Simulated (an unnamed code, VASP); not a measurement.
**One calculation of TiO2, two programs**

The input INCAR:

```
PREC = Accurate
ENCUT = 520
EDIFF = 1E-7
ISMEAR = 0
SIGMA = 0.05
LREAL = F
LASPH = T
NELM = 100
ALGO = Normal
ISIF = 2
LWAVE = F
LCHARG = T
GGA = PE
LELF = T
LVHAR = T
NBANDS = 60
```

KPOINTS

```
regular mesh
0
Gamma
  7 7 3
```

POSCAR

```
TiO2
1.0
   -3.7992225376      0.0000000000      0.0000000000
    0.0000000000     -3.7992225376      0.0000000000
    0.0000000000     -1.1397667613      9.6968968543
Ti O
4 8
Direct
    0.0000000000      0.8125000000      0.6250000000
    0.5000000000      0.4625000000      0.1250000000
    0.5000000000     -0.1125000000      0.3750000000
    0.0000000000      0.2375000000      0.8750000000
    0.0000000000     -0.2494520178      0.8315067260
    0.5000000000      0.4005479822      0.3315067260
    0.5000000000     -0.1744520178      0.5815067260
    0.0000000000      0.4755479822      0.0815067260
    0.5000000000     -0.0505479822      0.1684932740
    0.0000000000      0.2994520178      0.6684932740
    0.0000000000     -0.1255479822      0.4184932740
    0.5000000000      0.2244520178      0.9184932740
```

Input for the unnamed code:

```yaml
crystal:
  lattice:
    - [-3.7992225376, 0.0, 0.0]
    - [0.0, -3.7992225376, 0.0]
    - [0.0, -1.1397667613, 9.6968968543]
  atoms:
    - { symbol: Ti, position: [0.0, 0.8125, 0.625] }
    - { symbol: Ti, position: [0.5, 0.4625, 0.125] }
    - { symbol: Ti, position: [0.5, -0.1125, 0.375] }
    - { symbol: Ti, position: [0.0, 0.2375, 0.875] }
    - { symbol: O, position: [0.0, -0.2494520178, 0.831506726] }
    - { symbol: O, position: [0.5, 0.4005479822, 0.331506726] }
    - { symbol: O, position: [0.5, -0.1744520178, 0.581506726] }
    - { symbol: O, position: [0.0, 0.4755479822, 0.081506726] }
    - { symbol: O, position: [0.5, -0.0505479822, 0.168493274] }
    - { symbol: O, position: [0.0, 0.2994520178, 0.668493274] }
    - { symbol: O, position: [0.0, -0.1255479822, 0.418493274] }
    - { symbol: O, position: [0.5, 0.2244520178, 0.918493274] }
basis:
  ecutwfc: 420
kpoints:
  mp_grid: { grid: [7, 7, 3] }
hamiltonian:
  xc: pbe
scf:
  occupations: { method: gaussian, width: 0.05 }
output:
  forces: true
  stress: true
  eigenvalues: true
```

Alike in both runs: task single point; functional PBE; k mesh 7 × 7 × 3; occupations gaussian, width 0.05 eV; no spin polarisation.

|  | VASP | unnamed code |
| --- | --- | --- |
| version | VASP 6.6.1 | unnamed code |
| potentials or method | VASP PAW PBE potentials, release 64 (Ti_sv, O) | scalar-relativistic, plane waves, PAW |
| plane-wave cutoff (eV) | 520 | 420 |
| valence electrons in the cell | 96 | 96 |

```csv
,VASP,unnamed code,unnamed code less VASP
gap on the k mesh at the Fermi level (eV),1.95,1.97,+0.023
least direct gap on the mesh (eV),2.30,2.32,+0.020
pressure (GPa),-2.6,-3.3,-0.64
"traceless stress, the component that is largest in VASP (GPa)",4.57,4.59,+0.020
rms of the force components (eV/Å),0.310,0.313,+0.0027
```

Atom by atom the forces differ by 0.014 eV/Å (rms over components). With one functional, cell and mesh, what is left measures potentials, basis and numerics.

Time and hardware:

|  | unnamed code | VASP |
| --- | --- | --- |
| wall time | 12 s | not given |
| run on | 2 threads | 1 core |
| processor | Arm Neoverse V2 | AMD EPYC 7R13 (Zen 3) |
| launch command | `dft run input.yaml --threads 2 --pin off --max-ram 5120MiB --backend cpu --events-out ev --progress --plain --runs-dir out` | `mpirun -np 1 vasp_std > vasp.out` |

Each run was timed once on a host shared with other jobs, which can slow it. A time includes anything else that the run computed. The unnamed code was a development build.
